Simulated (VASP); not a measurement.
Runs of VASP 6.6.1 on KCl. The structure is that of space group Fm-3m (No. 225), or close to it. The cells are those of the table. 

| task | level | potentials or basis | cell | k mesh | cutoff (eV) | smearing | dipole correction | grid for exact exchange (PRECFOCK) | share of exact exchange | tolerance level | purpose | gap on the mesh (eV) | pressure (GPa) |
| --- | --- | --- | --- | --- | --- | --- | --- | --- | --- | --- | --- | --- | --- |
| single point | r2SCAN | VASP PAW PBE potentials, release 64 (K_sv, Cl) | a = 4.420 Å, angles 60.0°, 2 atoms | 7 × 7 × 7 | 550 | fermi-dirac 0.05 eV | no | - | - | - | - | 5.90 | 0.4 |
| single point | LDA | VASP PAW LDA potentials, release 64 (K_sv, Cl) | a = 4.537 Å, angles 60.0°, 2 atoms | 7 × 7 × 7 | 500 | fermi-dirac 0.05 eV | no | - | - | - | - | 4.56 | (b) |
| single point | PBE0 | VASP PAW PBE potentials, release 64 (K_sv, Cl) | a = 4.390 Å, angles 60.0°, 2 atoms | 4 × 4 × 4 | 520 | fermi-dirac 0.05 eV | no | Normal | 0.25 | - | - | 7.40 | 1.3 |
| single point | PBE0 | VASP PAW PBE potentials, release 64 (K_sv, Cl) | a = 4.479 Å, angles 60.0°, 2 atoms | 4 × 4 × 4 | 520 | fermi-dirac 0.05 eV | no | Normal | 0.25 | - | - | 7.18 | 0.0 |
| single point | LDA | VASP PAW LDA potentials, release 64 (K_sv, Cl) | a = 4.508 Å, angles 60.0°, 2 atoms | 7 × 7 × 7 | 500 | fermi-dirac 0.05 eV | no | - | - | - | - | 4.62 | -2.4 |
| single point | PBE0 | VASP PAW PBE potentials, release 64 (K_sv, Cl) | a = 4.450 Å, angles 60.0°, 2 atoms | 4 × 4 × 4 | 520 | fermi-dirac 0.05 eV | no | Normal | 0.25 | - | - | 7.25 | 0.4 |
| single point | LDA | VASP PAW LDA potentials, release 64 (K_sv, Cl) | a = 4.390 Å, angles 60.0°, 2 atoms | 7 × 7 × 7 | 500 | fermi-dirac 0.05 eV | no | - | - | - | - | (c) | -1.3 |
| single point | PBE0 | VASP PAW PBE potentials, release 64 (K_sv, Cl) | a = 4.450 Å, angles 60.0°, 2 atoms | 6 × 6 × 6 | 520 | fermi-dirac 0.05 eV | no | Normal | 0.25 | - | - | (a) | 0.4 |
| single point | LDA | VASP PAW LDA potentials, release 64 (K_sv, Cl) | a = 4.479 Å, angles 60.0°, 2 atoms | 7 × 7 × 7 | 500 | fermi-dirac 0.05 eV | no | - | - | - | - | 4.68 | -2.2 |
| single point | PBE0 | VASP PAW PBE potentials, release 64 (K_sv, Cl) | a = 4.420 Å, angles 60.0°, 2 atoms | 4 × 4 × 4 | 520 | fermi-dirac 0.05 eV | no | Normal | 0.25 | - | - | 7.33 | 0.8 |
| single point | PBE0 | VASP PAW PBE potentials, release 64 (K_sv, Cl) | a = 4.359 Å, angles 60.0°, 2 atoms | 4 × 4 × 4 | 520 | fermi-dirac 0.05 eV | no | Normal | 0.25 | - | - | 7.49 | 1.8 |
| relaxation of cell and atoms | LDA | VASP PAW LDA potentials, release 64 (K_sv, Cl) | relaxed from a = 4.479 Å, angles 60.0°, 2 atoms | 8 × 8 × 8 | 690 | gaussian 0.03 eV | - | - | - | standard | cell | 5.10 | 0.0 |

Alike in all rows: no spin polarisation.

**Question.** Estimate the missing entries.

**Answer.** (a) 7.24; (b) -2.6; (c) 4.88.

Caveats: some runs use coarse meshes; the PAW data sets were made with another functional, which shifts forces and pressure a little (at least some runs); an odd mesh through Γ misses points on the zone boundary, where band edges can lie (at least some runs).

Wall time of the runs with 2 atoms in the input: LDA single point (4 runs), 8.7 to 14 s each; r2SCAN single point, 66 s; LDA cell relaxation, 3.3 min; PBE0 single point (6 runs), 7.9 to 67 min each. They ran on one MPI rank of various AMD EPYC and Intel Xeon processors. Launch command: `mpirun -np 1 vasp_std > vasp.out`. Each time covers all that its run computed. The hosts were shared, so the times are rough.
